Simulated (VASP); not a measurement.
The system is ZnSnSb2.

```xyz
4
Lattice="4.4856 0.0000 0.0000 0.0000 4.4856 0.0000 0.0000 0.0000 6.2755" Properties=species:S:1:pos:R:3 pbc="T T T"
Zn    0.0000    0.0000    0.0000
Sn    2.2428    2.2428    3.1378
Sb    0.0000    2.2428    1.3957
Sb    2.2428    0.0000    4.8799
```

Base run:

| Quantity | Value |
| --- | --- |
| Program | VASP 6.6.1 |
| Functional | LDA |
| Potentials or basis | VASP PAW LDA potentials, release 64 (Zn, Sn_d, Sb) |
| Cutoff | 500 eV |
| k mesh | 5 × 5 × 4 |
| Occupations | fermi-dirac, width 0.1 eV |
| Spin | no spin polarisation |

Its results: band gap on the k mesh zero (filled and empty bands overlap); pressure -2.0 GPa; largest force 0.091 eV/Å.

Task: The run is repeated on the same cell with these changes: k mesh from 5 × 5 × 4 to 3 × 3 × 2. What comes out?

Result: Band gap on the k mesh zero (filled and empty bands touch); pressure -1.4 GPa; largest force 0.121 eV/Å.

Caveats: some runs use coarse meshes; semilocal functionals underestimate gaps, and a narrow one can read as zero; spin-orbit coupling is left out, which moves the levels of the heavy elements.

Cost: of two timed runs behind this (LDA single point; inputs of 4 atoms), the shorter took 18 s of wall time and the longer 49 s, on one MPI rank of AMD EPYC (Zen 3) or Intel Xeon 8481C. Launch command: `mpirun -np 1 vasp_std > vasp.out`. The hosts were shared with other jobs, which can slow a run.
